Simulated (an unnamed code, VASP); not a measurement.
One calculation of CaO, two programs

```
CELL_PARAMETERS angstrom
-0.04898 2.44900 2.44900
2.44900 -0.04898 2.44900
2.40002 2.40002 0.00000
ATOMIC_POSITIONS crystal
Ca 0.00000 0.00000 0.00000
O 0.50000 0.50000 0.50000
```

Change from the starting cell: xy shear strain of -4 %, crystal datasets.

Alike in both runs: task electric field gradients; functional PBE; k mesh 9 × 9 × 9; occupations fermi-dirac, width 0.03 eV; no spin polarisation.

|  | VASP | unnamed code |
| --- | --- | --- |
| version | VASP 6.6.1 | unnamed code |
| potentials or method | VASP PAW PBE potentials, release 64 (Ca_sv, O), cutoff 520 eV | all-electron PAW with datasets made for the crystal, scalar-relativistic |

```csv
,VASP,unnamed code,unnamed code less VASP
gap on the k mesh at the Fermi level (eV),3.62,3.63,+0.013
pressure (GPa),-3.5,-4.0,-0.45
"traceless stress, the component that is largest in VASP (GPa)",2.97,2.98,+0.014
size of Vzz on the site where it differs most (V/Å²),5.7,5.8,+0.12
```

The unnamed code ran all-electron here, and VASP with PAW potentials. The unnamed code's warnings: printed levels off.

Time and hardware:

- unnamed code: 9.4 s of wall time on 1 thread of an Arm Neoverse V1, started by `dft run input.yaml --threads 1 --pin off --max-ram 2048MiB --backend cpu --events-out ev --progress --plain --runs-dir out`.

Each time is that of a single run on a shared host, so it is rough. A time includes anything else that the run computed. The unnamed code was a development build.
